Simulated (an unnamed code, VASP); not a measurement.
**C17O in VASP and in the unnamed code**

```xyz
18
Lattice="4.9299 0.0000 0.0000 -0.0082 4.4133 0.0000 0.0000 0.0000 23.6650" Properties=species:S:1:pos:R:3 pbc="T T T"
C     1.8405    3.2682    4.0000
C     4.3055    3.2682    4.0000
C     0.6081    2.8095    4.5440
C     3.0730    2.8095    4.5440
C     0.6081    1.8938    5.6333
C     3.0730    1.8938    5.6333
C     1.8405    1.4350    6.1773
C     4.3055    1.4350    6.1773
C     1.8406    0.4972    7.2667
C     4.3055    0.4972    7.2667
C     0.6081    0.0322    7.7858
C     3.0731    0.0322    7.7858
C     0.6000    3.4470    8.8699
C     3.0649    3.4470    8.8699
C     1.8324    3.0129    9.3150
C     4.2974    3.0129    9.3150
C     1.8263    6.3228   13.1650
O     1.8263    6.3228   12.0150
```

Alike in both runs: task single point; functional PBE; dispersion D3(BJ); k mesh 6 × 6 × 1; occupations gaussian, width 0.05 eV; no spin polarisation.

```csv
,VASP,unnamed code
version,VASP 6.6.1,unnamed code
potentials or method,"VASP PAW PBE potentials, release 64 (C, O)","scalar-relativistic, plane waves, PAW"
plane-wave cutoff (eV),520,420
valence electrons in the cell,74,74
```

The unnamed code gave:

* gap on the k mesh at the Fermi level (eV): none
* rms of the force components (eV/Å): 0.791

**Question.** Which values does VASP return?

**Answer.** gap on the k mesh at the Fermi level (eV): none; rms of the force components (eV/Å): 0.739.

A gap of «none» marks a metal or a gap that the smearing closes. The unnamed code's warnings: xc potential rough in thin density.

Noted on VASP's run: the standard files for N, O and F lose accuracy on very short bonds.

How long it took:

|  | VASP | unnamed code |
| --- | --- | --- |
| wall time | not given | 119 s |
| run on | 1 core | 1 thread |
| processor | Intel Xeon Platinum 8375C (Ice Lake) | Arm Neoverse V2 |
| launch command | `mpirun -np 1 vasp_std > vasp.out` | `dft run input.yaml --threads 1 --pin off --max-ram 3072MiB --backend cpu --events-out ev --progress --plain --runs-dir out` |

Each time is that of a single run on a host shared with other jobs, which can slow it. A time includes anything else that the run computed. The unnamed code was a development build.
